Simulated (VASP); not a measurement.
Input of a VASP 6.6.1 run:

File INCAR:

```
SYSTEM = BeZn3Se4
PREC     = Accurate       ! precision mode
ENCUT    = 600            ! plane-wave cutoff, eV
EDIFF    = 1E-6           ! SCF threshold, eV
ISMEAR   = 0              ! smearing method
SIGMA    = 0.15           ! smearing width, eV
LREAL    = .False.        ! projectors in reciprocal space
LASPH    = .True.         ! aspherical terms in the spheres
NELM     = 120            ! most SCF steps
ALGO     = Normal         ! electronic algorithm
ISIF     = 2              ! what is computed and relaxed
LWAVE    = .False.        ! write WAVECAR
LCHARG   = .True.         ! write CHGCAR
GGA      = PE             ! functional
LELF     = .True.         ! ELF
LVHAR    = .True.       
NBANDS   = 41             ! bands
GGA_COMPAT= .False.
```

KPOINTS

```
regular mesh
0
Gamma
  2 2 2
  0 0 0
```

File POSCAR:

```
BeZn3Se4
1.0
    5.5997336075      0.0000000000      0.0000000000
    0.0000000000      5.5997336075      0.0000000000
    0.0000000000      0.0000000000      5.5997336075
Be Zn Se
1 3 4
Direct
    0.0000000000      0.0000000000      0.0000000000
    0.0000000000      0.5000000000      0.5000000000
    0.5000000000      0.5000000000      0.0000000000
    0.5000000000      0.0000000000      0.5000000000
    0.2357206752      0.7642793248      0.7642793248
    0.7642793248      0.7642793248      0.2357206752
    0.7642793248      0.2357206752      0.7642793248
    0.2357206752      0.2357206752      0.2357206752
```

Potentials or basis: VASP PAW PBE potentials, release 64 (Be, Zn, Se).

Run with:

```bash
$ cat potpaw_PBE.64/Be/POTCAR potpaw_PBE.64/Zn/POTCAR potpaw_PBE.64/Se/POTCAR > POTCAR
$ mpirun -np 1 vasp_std > vasp.out
```

(1) Predict the band gap on the k mesh.

(2) Estimate the largest force.

(3) Predict the pressure.

Answers

(1) 1.73 eV.

(2) 0.024 eV/Å.

(3) 0.2 GPa.

Caveat: the k points lie up to 0.56 Å⁻¹ apart.

Time and hardware: the PBE single point behind this (8 atoms in its input) took 91 s on one MPI rank of Intel Xeon (Emerald Rapids). The host was shared, so the time is rough.
